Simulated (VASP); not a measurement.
The system is SiRu.

```
Ru Si
1.0
     2.97332    0.00000    0.00000
     0.00000    2.97332    0.00000
     0.00000    0.00000    2.97332
Ru Si
1 1
Cartesian
  0.0000 0.0000 0.0000
  1.4867 1.4867 1.4867
```

Base run:

```yaml
Program: VASP 6.6.1
Functional: PBEsol
Potentials_or_basis: VASP PAW PBE potentials, release 64 (Ru_pv, Si)
Cutoff: 500 eV
k_mesh: 9 × 9 × 9
Occupations: fermi-dirac, width 0.05 eV
Spin: no spin polarisation
```

Its results: band gap on the k mesh zero (bands 9 and 10 overlap by 0.27 eV); pressure -15.2 GPa.

The run is repeated on the same cell with these changes: functional from PBEsol to r2SCAN; cutoff from 500 eV to 550 eV. What comes out?

Band gap on the k mesh zero (bands 9 and 10 overlap by 0.37 eV); pressure -14.0 GPa.

Caveats: the cell stands under tension; the PAW data sets were made with another functional, which shifts forces and pressure a little.

Wall time of the runs with 2 atoms in the input: PBEsol single point, 8.8 s on one MPI rank of AMD EPYC 7R13 (Zen 3); r2SCAN single point, 47 s on one MPI rank of AMD EPYC 7R43 (Zen 3). Each time covers all that its run computed. The hosts were shared, so the times are rough.
